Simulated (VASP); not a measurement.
# Te (R-3m) in VASP: notebook, part 2 of 2

VASP 6.6.1.

## 4. Single point, PBE (27.87 Å³/atom)

This run uses another cell than the first one, of 27.87 Å³/atom.

INCAR reads:

```
SYSTEM = Te
ALGO = Normal
EDIFF = 1E-6
ENCUT = 520
GGA = PE
ISIF = 2
ISMEAR = -1
LASPH = .True.
LCHARG = .True.
LELF = .True.
LREAL = .False.
LVHAR = .True.
LWAVE = .False.
NBANDS = 13
NELM = 80
PREC = Accurate
SIGMA = 0.05
```

KPOINTS reads:

```
k-points
0
Gamma
  12 12 12
  0 0 0
```

POSCAR reads:

```
Te
1.0
    2.1434547747     -1.2375241912      3.5017573708
    0.0000000000      2.4750483823      3.5017573708
   -2.1434547747     -1.2375241912      3.5017573708
Te
2
Direct
    0.2500000000      0.2500000000      0.2500000000
   -0.2500000000     -0.2500000000     -0.2500000000
```

Potentials or basis: VASP PAW PBE potentials, release 64 (Te).

Run with:

```
cat potpaw_PBE.64/Te/POTCAR > POTCAR
mpirun -np 1 vasp_std > vasp.out
```

OUTCAR:

```text
SYSTEM = Te
   EDIFF = 1E-6
   ENCUT = 520
   GGA = PE
   ISIF = 2
   ISMEAR = -1
   LASPH = .True.
   LREAL = .False.
   NELM = 80
   PREC = Accurate

 ion  position               nearest neighbor table
   1  0.250  0.250  0.250-   2 3.03   2 3.03   2 3.03   2 3.03   2 3.03   2 3.03
   2  0.750  0.750  0.750-   1 3.03   1 3.03   1 3.03   1 3.03   1 3.03   1 3.03

  LATTYP: Found a trigonal (rhomboedric) cell.
 ALAT       =     4.2881428589
 COS(alpha) =     0.5002875679

  Lattice vectors:

 A1 = (   2.1434547747,  -1.2375241912,   3.5017573708)
 A2 = (   0.0000000000,   2.4750483823,   3.5017573708)
 A3 = (  -2.1434547747,  -1.2375241912,   3.5017573708)

Analysis of symmetry for initial positions (statically):
=====================================================================
 Subroutine PRICEL returns following result:

  LATTYP: Found a trigonal (rhomboedric) cell.
 ALAT       =     3.0317388848
 COS(alpha) =     0.0002876506

  Lattice vectors:

 A1 = (   2.1434547747,   1.2375241911,   1.7508786854)
 A2 = (  -2.1434547747,   1.2375241911,   1.7508786854)
 A3 = (   0.0000000000,  -2.4750483823,   1.7508786854)

   2 primitive cells build up your supercell.

 Routine SETGRP: Setting up the symmetry group for a
 trigonal (rhombohedral) supercell.

 Subroutine GETGRP returns: Found 12 space group operations
 (whereof 12 operations were pure point group operations)
 out of a pool of 12 trial point group operations.

The static configuration has the point symmetry D_3d.

Analysis of symmetry for dynamics (positions and initial velocities):
=====================================================================
 Subroutine PRICEL returns following result:

  LATTYP: Found a trigonal (rhomboedric) cell.
 ALAT       =     3.0317388848
 COS(alpha) =     0.0002876506

  Lattice vectors:

 A1 = (   2.1434547747,   1.2375241911,   1.7508786854)
 A2 = (  -2.1434547747,   1.2375241911,   1.7508786854)
 A3 = (   0.0000000000,  -2.4750483823,   1.7508786854)

   2 primitive cells build up your supercell.

 Routine SETGRP: Setting up the symmetry group for a
 trigonal (rhombohedral) supercell.

 Subroutine GETGRP returns: Found 12 space group operations
 (whereof 12 operations were pure point group operations)
 out of a pool of 12 trial point group operations.

The dynamic configuration has the point symmetry D_3d.

 Subroutine INISYM returns: Found 12 space group operations
 (whereof 12 operations are pure point group operations),
 and found     2 'primitive' translations

----------------------------------------------------------------------------------------

                                     Primitive cell

  volume of cell :      27.8660

  direct lattice vectors                    reciprocal lattice vectors
     2.143454775  1.237524191  1.750878685     0.233268276  0.134677502  0.190380599
    -2.143454775  1.237524191  1.750878685    -0.233268276  0.134677502  0.190380599
[... 30 lines left out ...]
  Shift w.r.t. Gamma in fractional coordinates (k-lattice)
     0.000000000  0.000000000  0.000000000

 Subroutine IBZKPT returns following result:
 ===========================================

 Found    189 irreducible k-points:

 Following reciprocal coordinates:
            Coordinates               Weight
  0.000000  0.000000  0.000000      1.000000
  0.083333 -0.000000 -0.000000      6.000000
  0.166667  0.000000 -0.000000      6.000000
  0.250000  0.000000  0.000000      6.000000
  0.333333  0.000000  0.000000      6.000000
  0.416667  0.000000  0.000000      6.000000
[... 16 lines left out ...]
  0.500000  0.166667  0.000000     12.000000
 -0.416667  0.166667  0.000000     12.000000
 [... further k-points ...]
   k-points           NKPTS =    189   k-points in BZ     NKDIM =    189   number of bands    NBANDS=     13
   number of dos      NEDOS =    301   number of ions     NIONS =      2
   total plane-waves  NPLWV =  32768
   dimension x,y,z NGX =    32 NGY =   32 NGZ =   32
   dimension x,y,z NGXF=    64 NGYF=   64 NGZF=   64
   ions per type =               2
   NGX,Y,Z   is equivalent  to a cutoff of  12.41, 12.41, 12.41 a.u.
   NGXF,Y,Z  is equivalent  to a cutoff of  24.81, 24.81, 24.81 a.u.
 SYSTEM =  Te
   PREC   = accura    normal or accurate (medium, high low for compatibility)
   ISTART =      0    job   : 0-new  1-cont  2-samecut
   ICHARG =      2    charge: 1-file 2-atom 10-const
   ISPIN  =      1    spin polarized calculation?
   LNONCOLLINEAR =      F non collinear calculations
   LSORBIT =      F    spin-orbit coupling
   LASPH  =      T    aspherical Exc in radial PAW
   ENCUT  =  520.0 eV  38.22 Ry    6.18 a.u.   7.97  7.97  7.97*2*pi/ulx,y,z
   NELM   =     80;   NELMIN=  2; NELMDL= -5     # of ELM steps
   EDIFF  = 0.1E-05   stopping-criterion for ELM
   LREAL  =      F    real-space projection
   EDIFFG = 0.1E-04   stopping-criterion for IOM
   NSW    =      0    number of steps for IOM
   IBRION =     -1    ionic relax: 0-MD 1-quasi-New 2-CG
   NFREE  =      0    steps in history (QN), initial steepest desc. (CG)
   ISIF   =      2    stress and relaxation
   ISYM   =      2    0-nonsym 1-usesym 2-fastsym
   POTIM  = 0.5000    time-step for ionic-motion
   TEBEG  =    0.0;   TEEND  =   0.0 temperature during run
   PSTRESS=    0.0 pullay stress
   NELECT =      12.0000    total number of electrons
   NUPDOWN=      -1.0000    fix difference up-down
   EMIN   =  10.00;   EMAX   =-10.00  energy-range for DOS
   EFERMI =   0.00;   METHOD = LEGACY
   ISMEAR =    -1;   SIGMA  =   0.05  broadening in eV -4-tet -1-fermi 0-gaus
   EFERMI_NEDOS =   21; number of points for ismear=-14 and -15
   IALGO  =     38    algorithm
   IMIX   =      4    mixing-type and parameters
     AMIX     =   0.40;   BMIX     =  1.00
     AMIX_MAG =   1.60;   BMIX_MAG =  1.00
  volume/ion in A,a.u.               =      27.87       188.05
  Fermi-wavevector in a.u.,A,eV,Ry     =   0.981221  1.854239 13.099615  0.962795
  Thomas-Fermi vector in A             =   2.112211
   LORBIT       =      0    0 simple, 1 ext, 2 COOP (PROOUT), +10 PAW based schemes
   GGA     = PE    functional components
   LHFCALC =     F    Hartree Fock is set to
   AEXX    =    0.0000 exact exchange contribution
   IVDW    =     0    specifies the selected vdW correction
   LEPSILON=     F    determine dielectric tensor
   LRPA    =     F    only Hartree local field effects (RPA)
 non-spin polarized calculation
  energy-cutoff  :      520.00
  volume of cell :       55.73
 maximum number of plane-waves:      1524
   NGX = 15   NGY = 15   NGZ = 15

 number of electron      12.0000001 magnetization

 Free energy of the ion-electron system (eV)
  ---------------------------------------------------
  ext. energy  EPLUGINS =         0.00000000
  ---------------------------------------------------
  free energy    TOTEN  =        -5.89234271 eV

  energy without entropy =       -5.88413084  energy(sigma->0) =       -5.88823678

 E-fermi :   8.7608     XC(G=0):  -9.9885

 val. band max:        8.7341425777   @ k =   0.3333   0.2500   0.0833
 cond. band min:       8.7756194467   @ k =  -0.3333   0.2500  -0.0000
 fundamental gap:      0.0414768690
 Fermi energy:         8.7607624070

 k-point     1 :       0.0000    0.0000    0.0000
  band No.  band energies     occupation
      1      -6.2662      2.00000
      2       0.9620      2.00000
      3       5.1198      2.00000
      4       5.1246      2.00000
      5       5.1246      2.00000
      6      10.0573      0.00000
      7      10.0573      0.00000
      8      10.0594      0.00000
      9      12.5930      0.00000
     10      12.5986      0.00000
     11      12.5986      0.00000
     12      14.5292      0.00000
     13      14.5292      0.00000
[... 354 lines left out ...]
  band No.  band energies     occupation
      1      -3.7491      2.00000
      2      -3.2969      2.00000
      3       3.5858      2.00000
      4       5.0751      2.00000
      5       5.4466      2.00000
      6       7.7665      2.00000
      7       8.3524      1.99943
      8      10.0673      0.00000
      9      14.6008      0.00000
     10      14.9584      0.00000
     11      15.8209      0.00000
     12      18.5090      0.00000
     13      19.4640      0.00000

 [... further k-points ...]
[... 5 lines left out ...]
  --------------------------------------------------------------------------------------
  -------------------------------------------------------------------------------------
  Total        4.1694777      4.1694777      4.1711109      0.0000000     -0.0000000      0.0000000
  in kB      119.8634897    119.8634897    119.9104410      0.0000000     -0.0000000      0.0000000
  external PRESSURE =     119.8791401 kB  Pullay stress =       0.0000000 kB

 VOLUME and BASIS-vectors are now :
 -----------------------------------------------------------------------------
  energy-cutoff  :      520.00
  volume of cell :       55.73
      direct lattice vectors                 reciprocal lattice vectors
     2.143454775 -1.237524191  3.501757371     0.233268276 -0.134677502  0.095190300
     0.000000000  2.475048382  3.501757371     0.000000000  0.269355004  0.095190300
    -2.143454775 -1.237524191  3.501757371    -0.233268276 -0.134677502  0.095190300

 POSITION                                       TOTAL-FORCE (eV/Angst)
 -----------------------------------------------------------------------------------
      0.00000     -0.00000      2.62632        -0.000000      0.000000      0.000000
      0.00000     -0.00000      7.87895         0.000000     -0.000000     -0.000000
 -----------------------------------------------------------------------------------
    total drift:                                0.000000     -0.000000     -0.000000

  FREE ENERGIE OF THE ION-ELECTRON SYSTEM (eV)
  ---------------------------------------------------
  free  energy   TOTEN  =        -5.8923427112 eV

  energy  without entropy=       -5.8841308405  energy(sigma->0) =       -5.88823678
```

stdout:

```text
POSCAR found type information on POSCAR Te
 POSCAR found :  1 types and       2 ions
 scaLAPACK will be used
 LDA part: xc-table for (Slater+PW92), standard interpolation
 POSCAR, INCAR and KPOINTS ok, starting setup
 FFT: planning ... GRIDC
 FFT: planning ... GRID_SOFT
 FFT: planning ... GRID
 WAVECAR not read
 entering main loop
```

It took 29 s on 1 thread of Intel Xeon 6975P-C (Granite Rapids), shared host; peak memory 0.25 GiB.

What came out:

* Free energy: -5.8923 eV
* Pressure: 12.0 GPa
* Band gap on the k mesh: zero (bands 6 and 7 overlap by 3.93 eV)

Caveat: the cell stands under pressure; spin-orbit coupling is left out, which moves the levels of the heavy elements.

## 5. Single point, PBE (31.14 Å³/atom)

This run uses another cell than the first one, of 31.14 Å³/atom.

INCAR reads:

```
SYSTEM = Te
  PREC = Accurate
  ENCUT = 520
  EDIFF = 1E-7
  ISMEAR = -1
  SIGMA = 0.05
  LREAL = .FALSE.
  LASPH = .TRUE.
  NELM = 60
  ALGO = Normal
  ISIF = 2
  LWAVE = .FALSE.
  LCHARG = .FALSE.
  GGA = PE
  NBANDS = 13
```

KPOINTS reads:

```
regular mesh
0
G
  12 12 12
  0 0 0
```

POSCAR reads:

```
Te
1.0
    2.2244153560     -1.2842668046      3.6340224951
    0.0000000000      2.5685336091      3.6340224951
   -2.2244153560     -1.2842668046      3.6340224951
Te
2
Direct
    0.2500000000      0.2500000000      0.2500000000
   -0.2500000000     -0.2500000000     -0.2500000000
```

Run with:

```
cat potpaw_PBE.64/Te/POTCAR > POTCAR
mpirun -np 1 vasp_std > vasp.out
```

Run time: 56 s. Hardware: 1 thread of Intel Xeon 6975P-C (Granite Rapids), shared host; peak memory 0.28 GiB.

The run converged. Its results:

```
Free energy            : -6.1780 eV
Pressure               : 2.9 GPa
Band gap on the k mesh : zero (bands 6 and 7 overlap by 3.85 eV)
```

Levels at points of the mesh, in eV from the Fermi level:
```csv
k point,band 3,band 4,band 5,band 6,band 7,band 8,band 9,band 10
"(0.00, 0.00, 0.00)",-3.16,-3.16,-3.16,1.22,1.22,1.22,4.27,4.28
"(0.50, 0.00, 0.00)",-2.06,-2.06,-2.06,-2.06,-1.66,-1.66,7.38,7.38
"(0.50, 0.50, 0.00)",-6.36,-4.69,-4.69,1.90,2.71,2.71,4.15,7.82
"(0.50, 0.50, 0.50)",-2.06,-2.06,-2.06,-2.06,-1.66,-1.66,7.38,7.38
```

Caveat: spin-orbit coupling is left out, which moves the levels of the heavy elements.

## 6. Summary

```tsv
cell	gap on the mesh (eV)	pressure (GPa)
a = 4.113 Å, angles 60.0°, 2 atoms	none	28.4
a = 4.288 Å, angles 60.0°, 2 atoms	none	12.0
a = 4.450 Å, angles 60.0°, 2 atoms	none	2.9
```

Alike in all rows: task single point; level PBE; potentials or basis VASP PAW PBE potentials, release 64 (Te); no spin polarisation; k mesh 12 × 12 × 12; cutoff (eV) 520; smearing fermi-dirac 0.05 eV.

Caveats: spin-orbit coupling is left out, which moves the levels of the heavy elements; the cell stands under pressure (at least some runs).

Total energies depend on the potentials used, so only differences within one code and one set of settings carry meaning.

The gap in the log of VASP goes by the Fermi energy; the results here count the filled bands.